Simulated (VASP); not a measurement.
# Rb (Cmcm) in VASP: notebook

Runs on Rb. Level: PBE. Tasks: relaxation of cell and atoms.

Program: VASP 6.6.1. These are calculated values, not measurements. Logs are shortened: lines on timing, memory, paths and dates and some standing lists are left out, and cuts for length are marked.

## (1) The cell of the first run

The typed cell holds 2 atoms: a = 3.139 Å, b = 3.139 Å, c = 5.242 Å, α = 90.00°, β = 90.00°, γ = 120.06°.

This isn't the form of Rb at room conditions, which is bcc.

## (2) Relaxation of cell and atoms, PBE, target pressure 50 GPa, at which the enthalpy is minimised

The input, INCAR:

```
SYSTEM = Rb
PREC = Accurate
ENCUT = 600
EDIFF = 1E-6
ISMEAR = 0
SIGMA = 0.1
LREAL = .FALSE.
LASPH = .TRUE.
NELM = 100
ALGO = Fast
ISIF = 3
LWAVE = .FALSE.
LCHARG = .FALSE.
GGA = PE
IBRION = 2
NSW = 70
EDIFFG = -0.008
PSTRESS = 500.0
```

The input, KPOINTS:

```
Automatic mesh
0
G
  16 16 8
  0 0 0
```

The input, POSCAR:

```
Rb
1.0
    1.5683040430     -2.7194012015      0.0000000000
    1.5683040430      2.7194012015      0.0000000000
    0.0000000000      0.0000000000      5.2423733421
Rb
2
Direct
    0.8333212287      0.1666787713      0.7500000000
    0.1666787713      0.8333212287      0.2500000000
```

Potentials or basis: VASP PAW PBE potentials, release 64 (Rb_sv).

Started as:

```console
cat potpaw_PBE.64/Rb_sv/POTCAR > POTCAR
mpirun -np 1 vasp_std > vasp.out
```

OUTCAR:

```text
SYSTEM = Rb
   PREC = Accurate
   ENCUT = 600
   EDIFF = 1E-6
   ISMEAR = 0
   LREAL = .FALSE.
   LASPH = .TRUE.
   NELM = 100
   ISIF = 3
   GGA = PE
   IBRION = 2
   NSW = 70
   EDIFFG = -0.008
   PSTRESS = 500.0

 ion  position               nearest neighbor table
   1  0.833  0.167  0.750-   2 3.19   2 3.19   2 3.19   2 3.19   2 3.19   2 3.19   2 4.47   2 4.47
                             2 4.47   2 4.47   2 4.47   2 4.47   2 5.47   2 5.47   2 5.47   2 5.47
   2  0.167  0.833  0.250-   1 3.19   1 3.19   1 3.19   1 3.19   1 3.19   1 3.19   1 4.47   1 4.47
                             1 4.47   1 4.47   1 4.47   1 4.47   1 5.47   1 5.47   1 5.47   1 5.47

  LATTYP: Found a base centered orthorhombic cell.
 ALAT       =     3.1366080860
 B/A-ratio  =     1.7339757642
 C/A-ratio  =     1.6713510896

  Lattice vectors:

 A1 = (   1.5683040430,  -2.7194012015,   0.0000000000)
 A2 = (   1.5683040430,   2.7194012015,   0.0000000000)
 A3 = (   0.0000000000,   0.0000000000,   5.2423733421)

Analysis of symmetry for initial positions (statically):
=====================================================================
 Subroutine PRICEL returns:
 Original cell was already a primitive cell.

 Routine SETGRP: Setting up the symmetry group for a
 base centered orthorhombic supercell.

 Subroutine GETGRP returns: Found  8 space group operations
 (whereof  4 operations were pure point group operations)
 out of a pool of  8 trial point group operations.

The static configuration has the point symmetry C_2h.
 The point group associated with its full space group is D_2h.

Analysis of symmetry for dynamics (positions and initial velocities):
=====================================================================
 Subroutine PRICEL returns:
 Original cell was already a primitive cell.

 Routine SETGRP: Setting up the symmetry group for a
 base centered orthorhombic supercell.

 Subroutine GETGRP returns: Found  8 space group operations
 (whereof  4 operations were pure point group operations)
 out of a pool of  8 trial point group operations.

The dynamic configuration has the point symmetry C_2h.
 The point group associated with its full space group is D_2h.

 Subroutine INISYM returns: Found  8 space group operations
 (whereof  4 operations are pure point group operations),
 and found     1 'primitive' translations

----------------------------------------------------------------------------------------

                                     Primitive cell

  volume of cell :      44.7158

  direct lattice vectors                    reciprocal lattice vectors
     1.568304043 -2.719401202  0.000000000     0.318815731 -0.183864006  0.000000000
     1.568304043  2.719401202  0.000000000     0.318815731  0.183864006  0.000000000
     0.000000000  0.000000000  5.242373342     0.000000000  0.000000000  0.190753297

  length of vectors
     3.139222908  3.139222908  5.242373342     0.368034568  0.368034568  0.190753297

  position of ions in fractional coordinates (direct lattice)
     0.833321229  0.166678771  0.750000000
     0.166678771  0.833321229  0.250000000

  ion indices of the primitive-cell ions
   primitive index   ion index
                 1           1
                 2           2

----------------------------------------------------------------------------------------

 KPOINTS: Automatic mesh

Automatic generation of k-mesh.
 Grid dimensions read from file:
 generate k-points for:   16   16    8

 Generating k-lattice:

  Cartesian coordinates                     Fractional coordinates (reciprocal lattice)
     0.019925983 -0.011491500  0.000000000     0.062500000  0.000000000  0.000000000
     0.019925983  0.011491500  0.000000000     0.000000000  0.062500000  0.000000000
     0.000000000  0.000000000  0.023844162     0.000000000  0.000000000  0.125000000

  Length of vectors
     0.023002160  0.023002160  0.023844162

  Shift w.r.t. Gamma in fractional coordinates (k-lattice)
     0.000000000  0.000000000  0.000000000

 Subroutine IBZKPT returns following result:
 ===========================================

 Found    365 irreducible k-points:

 Following reciprocal coordinates:
            Coordinates               Weight
  0.000000  0.000000  0.000000      1.000000
  0.062500  0.000000  0.000000      4.000000
  0.125000  0.000000  0.000000      4.000000
  0.187500  0.000000  0.000000      4.000000
  0.250000  0.000000  0.000000      4.000000
  0.312500  0.000000  0.000000      4.000000
[... 16 lines left out ...]
 -0.125000  0.062500  0.000000      4.000000
 -0.062500  0.062500  0.000000      2.000000
 [... further k-points ...]
   k-points           NKPTS =    365   k-points in BZ     NKDIM =    365   number of bands    NBANDS=     13
   number of dos      NEDOS =    301   number of ions     NIONS =      2
   total plane-waves  NPLWV =  32928
   dimension x,y,z NGX =    28 NGY =   28 NGZ =   42
   dimension x,y,z NGXF=    56 NGYF=   56 NGZF=   84
   ions per type =               2
   NGX,Y,Z   is equivalent  to a cutoff of  14.83, 14.83, 13.32 a.u.
   NGXF,Y,Z  is equivalent  to a cutoff of  29.66, 29.66, 26.64 a.u.
 SYSTEM =  Rb
   PREC   = accura    normal or accurate (medium, high low for compatibility)
   ISTART =      0    job   : 0-new  1-cont  2-samecut
   ICHARG =      2    charge: 1-file 2-atom 10-const
   ISPIN  =      1    spin polarized calculation?
   LNONCOLLINEAR =      F non collinear calculations
   LSORBIT =      F    spin-orbit coupling
   LASPH  =      T    aspherical Exc in radial PAW
   ENCUT  =  600.0 eV  44.10 Ry    6.64 a.u.   6.27  6.27 10.47*2*pi/ulx,y,z
   NELM   =    100;   NELMIN=  2; NELMDL= -5     # of ELM steps
   EDIFF  = 0.1E-05   stopping-criterion for ELM
   LREAL  =      F    real-space projection
   EDIFFG = -.8E-02   stopping-criterion for IOM
   NSW    =     70    number of steps for IOM
   IBRION =      2    ionic relax: 0-MD 1-quasi-New 2-CG
   NFREE  =      1    steps in history (QN), initial steepest desc. (CG)
   ISIF   =      3    stress and relaxation
   ISYM   =      2    0-nonsym 1-usesym 2-fastsym
   POTIM  = 0.5000    time-step for ionic-motion
   TEBEG  =    0.0;   TEEND  =   0.0 temperature during run
   PSTRESS=  500.0 pullay stress
   NELECT =      18.0000    total number of electrons
   NUPDOWN=      -1.0000    fix difference up-down
   EMIN   =  10.00;   EMAX   =-10.00  energy-range for DOS
   EFERMI =   0.00;   METHOD = LEGACY
   ISMEAR =     0;   SIGMA  =   0.10  broadening in eV -4-tet -1-fermi 0-gaus
   EFERMI_NEDOS =   21; number of points for ismear=-14 and -15
   IALGO  =     68    algorithm
   IMIX   =      4    mixing-type and parameters
     AMIX     =   0.40;   BMIX     =  1.00
     AMIX_MAG =   1.60;   BMIX_MAG =  1.00
  volume/ion in A,a.u.               =      22.36       150.88
  Fermi-wavevector in a.u.,A,eV,Ry     =   1.208774  2.284252 19.879948  1.461135
  Thomas-Fermi vector in A             =   2.344372
   LORBIT       =      0    0 simple, 1 ext, 2 COOP (PROOUT), +10 PAW based schemes
   GGA     = PE    functional components
   LHFCALC =     F    Hartree Fock is set to
   AEXX    =    0.0000 exact exchange contribution
   IVDW    =     0    specifies the selected vdW correction
   LEPSILON=     F    determine dielectric tensor
   LRPA    =     F    only Hartree local field effects (RPA)
 conjugate gradient relaxation of ions
 non-spin polarized calculation
 RMM-DIIS sequential band-by-band and
 Gauss-broadening in eV      SIGMA  =   0.10
  energy-cutoff  :      600.00
  volume of cell :       44.72
 maximum number of plane-waves:      1521
 NGX is ok and might be reduce to    28

--------------------------------------- Ionic step        1  -------------------------------------------

 number of electron      18.0000000 magnetization

 Free energy of the ion-electron system (eV)
  ---------------------------------------------------
  ext. energy  EPLUGINS =         0.00000000
  ---------------------------------------------------
  free energy    TOTEN  =         3.57739385 eV

  energy without entropy =        3.58952203  energy(sigma->0) =        3.58345794

------------------------ aborting loop because EDIFF is reached ----------------------------------------

  FORCE on cell =-STRESS in cart. coord.  units (eV):
  Direction    XX          YY          ZZ          XY          YZ          ZX
  --------------------------------------------------------------------------------------
  -------------------------------------------------------------------------------------
  Total        8.3483264      8.3435521      8.2328111      0.0000000      0.0000000      0.0000000
  in kB      299.1221100    298.9510457    294.9831726      0.0000000      0.0000000      0.0000000
  external PRESSURE =    -202.3145572 kB  Pullay stress =     500.0000000 kB
[... 289 lines left out ...]
  enthalpy is  TOTEN    =        16.8661165241 eV   P V=       11.3454374374

--------------------------------------- Ionic step        9  -------------------------------------------

 number of electron      18.0000000 magnetization

 Free energy of the ion-electron system (eV)
  ---------------------------------------------------
  ext. energy  EPLUGINS =         0.00000000
  ---------------------------------------------------
  free energy    TOTEN  =         5.56936456 eV

  energy without entropy =        5.57554323  energy(sigma->0) =        5.57245389

 E-fermi :   7.9267     XC(G=0): -11.4235

 val. band max:        7.8941688207   @ k =  -0.3750   0.2500   0.5000
 cond. band min:       7.9299646770   @ k =   0.3125   0.0000   0.2500
 fundamental gap:      0.0357958563
 Fermi energy:         7.9267095054

 k-point     1 :       0.0000    0.0000    0.0000
  band No.  band energies     occupation
      1     -23.7256      2.00000
      2     -22.0636      2.00000
      3      -9.8497      2.00000
      4      -4.4468      2.00000
      5      -4.4449      2.00000
      6      -3.7075      2.00000
      7      -3.7054      2.00000
      8      -3.6588      2.00000
      9       7.2323      2.00000
     10       7.2478      2.00000
     11      12.0182      0.00000
     12      12.0268      0.00000
     13      12.1387      0.00000
[... 353 lines left out ...]
 k-point    24 :      -0.0625    0.0625    0.0000
  band No.  band energies     occupation
      1     -23.6801      2.00000
      2     -22.0369      2.00000
      3      -9.7895      2.00000
      4      -4.7038      2.00000
      5      -4.5214      2.00000
      6      -3.9371      2.00000
      7      -3.7227      2.00000
      8      -3.6868      2.00000
      9       7.4876      2.00000
     10       7.5160      2.00000
     11      11.3763      0.00000
     12      12.2274      0.00000
     13      12.6215      0.00000

 [... further k-points ...]

------------------------ aborting loop because EDIFF is reached ----------------------------------------

  FORCE on cell =-STRESS in cart. coord.  units (eV):
  Direction    XX          YY          ZZ          XY          YZ          ZX
  --------------------------------------------------------------------------------------
  -------------------------------------------------------------------------------------
  Total       11.3057790     11.2970731     11.2931706      0.0000000      0.0000000      0.0000000
  in kB      500.4149667    500.0296294    499.8568982      0.0000000      0.0000000      0.0000000
  external PRESSURE =       0.1004981 kB  Pullay stress =     500.0000000 kB
[... 17 lines left out ...]
  FREE ENERGIE OF THE ION-ELECTRON SYSTEM (eV)
  ---------------------------------------------------
  free  energy   TOTEN  =         5.5693645565 eV

  energy  without entropy=        5.5755432285  energy(sigma->0) =        5.57245389

  enthalpy is  TOTEN    =        16.8657682779 eV   P V=       11.2964037215

 reached required accuracy - stopping structural energy minimisation
```

Run time: 13 min. Hardware: 1 thread of Intel Xeon 6975P-C (Granite Rapids), shared host; peak memory 0.39 GiB.

What came out:

```yaml
Free_energy: 5.5694 eV
Relaxed_volume: 18.10 Å³/atom
Relaxed_cell: a = 2.950 Å, b = 2.950 Å, c = 4.804 Å, α = 90.00°, β = 90.00°, γ = 120.02°
Space_group_after_relaxing_to_0.1_Å: P6_3/mmc (No. 194)
Energy_change_on_relaxing_the_run_minimises_the_enthalpy: +996.0 meV/atom
Ionic_steps: 9
Pressure_after_relaxing: 50.0 GPa
Band_gap_on_the_k_mesh: zero (bands 9 and 10 overlap by 2.91 eV)
```

Step by step:
| step | energy change (eV) | largest force (eV/Å) | pressure (GPa) | volume (Å³) |
| --- | --- | --- | --- | --- |
| 1 | 0.0000 | 0.0003 | 29.77 | 44.72 |
| 2 | 5.4932 | 0.0020 | 113.21 | 28.82 |
| 3 | 1.8488 | 0.0004 | 47.92 | 36.69 |
| 4 | 1.9534 | 0.0004 | 49.74 | 36.35 |
| 5 | 2.0018 | 0.0005 | 50.20 | 36.19 |
| 6 | 2.0195 | 0.0006 | 50.43 | 36.11 |
| 7 | 2.0232 | 0.0005 | 50.47 | 36.10 |
| 8 | 1.9433 | 0.0002 | 49.31 | 36.35 |
| 9 | 1.9920 | 0.0004 | 50.01 | 36.20 |

Final structure:
```
CELL_PARAMETERS angstrom
1.47463 -2.55499 0.00000
1.47463 2.55499 0.00000
0.00000 0.00000 4.80375
ATOMIC_POSITIONS crystal
Rb 0.83333 0.16667 0.75000
Rb 0.16667 0.83333 0.25000
```

Caveat: the cell is relaxed towards a set pressure, so the run minimises the enthalpy, not the energy; the volume moved by over 15 % at a fixed basis, so the end points are rough.

## (3) Relaxation of cell and atoms, PBE, target pressure 4 GPa, at which the enthalpy is minimised

This run uses another cell than the first one, of 66.33 Å³/atom.

The input, INCAR:

```
SYSTEM = Rb
ALGO = Fast ; EDIFF = 1E-7
EDIFFG = -0.008 ; ENCUT = 600
GGA = PE ; IBRION = 2
ISIF = 3 ; ISMEAR = 0
LASPH = .TRUE. ; LCHARG = .FALSE.
LREAL = .FALSE. ; LWAVE = .FALSE.
NELM = 100 ; NSW = 70
PREC = Accurate ; PSTRESS = 40.0
SIGMA = 0.1
```

The input, KPOINTS:

```
k-points
0
G
  10 10 6
  0 0 0
```

The input, POSCAR:

```
Rb
1.0
    2.2669352613     -3.9677591797      0.0000000000
    2.2669352613      3.9677591797      0.0000000000
    0.0000000000      0.0000000000      7.3743581842
Rb
2
Direct
    0.8364164395      0.1635835605      0.7500000000
    0.1635835605      0.8364164395      0.2500000000
```

Potentials or basis: VASP PAW PBE potentials, release 64 (Rb_sv).

Started as:

```console
cat potpaw_PBE.64/Rb_sv/POTCAR > POTCAR
mpirun -np 1 vasp_std > vasp.out
```

Wall time 12 min (1 thread of Intel Xeon 6975P-C (Granite Rapids), shared host); peak memory 0.47 GiB.

Results (log left out):

| Item | Value |
| --- | --- |
| Free energy | -1.2491 eV |
| Relaxed volume | 53.23 Å³/atom |
| Relaxed cell | a = 4.247 Å, b = 4.247 Å, c = 6.851 Å, α = 90.00°, β = 90.00°, γ = 120.50° |
| Space group after relaxing (to 0.1 Å) | P6_3/mmc (No. 194) |
| Energy change on relaxing (the run minimises the enthalpy) | +217.0 meV/atom |
| Ionic steps | 4 |
| Pressure after relaxing | 4.0 GPa |
| Band gap on the k mesh | zero (bands 9 and 10 overlap by 2.45 eV) |

The path:
```csv
step,energy change (eV),largest force (eV/Å),pressure (GPa),volume (Å³)
1,0.0000,0.0009,1.62,132.66
2,0.2559,0.0009,3.05,114.60
3,0.4062,0.0010,3.86,107.60
4,0.4340,0.0010,3.99,106.46
```

Final structure:
```yaml
crystal:
  lattice:
    - [2.10730, -3.68734, 0.00000]
    - [2.10730, 3.68734, 0.00000]
    - [0.00000, 0.00000, 6.85063]
  atoms:
    - { symbol: Rb, position: [0.83641, 0.16359, 0.75000] }
    - { symbol: Rb, position: [0.16359, 0.83641, 0.25000] }
```

Levels at points of the mesh, in eV from the Fermi level:
```
           k point  band 6  band 7  band 8  band 9  band 10  band 11  band 12  band 13
(0.00, 0.00, 0.00)  -12.73  -12.73  -12.72   -2.72    -0.07     1.36     3.71     3.86
(0.50, 0.00, 0.00)  -12.91  -12.84  -12.79    0.03     0.46     0.91     1.43     2.73
(0.50, 0.50, 0.00)  -12.90  -12.86  -12.78    0.04     0.42     0.96     1.45     2.60
(0.00, 0.00, 0.50)  -12.76  -12.76  -12.76   -1.62    -1.62     2.56     2.56     3.76
(0.50, 0.00, 0.50)  -12.86  -12.85  -12.85    0.12     0.12     1.56     1.56     2.59
(0.50, 0.50, 0.50)  -12.85  -12.84  -12.84    0.09     0.09     1.57     1.57     2.54
```

Caveat: the cell is relaxed towards a set pressure, so the run minimises the enthalpy, not the energy; the volume moved by over 15 % at a fixed basis, so the end points are rough.

[end of part 1 of 2]

The gap in the log of VASP goes by the Fermi energy; the results here count the filled bands.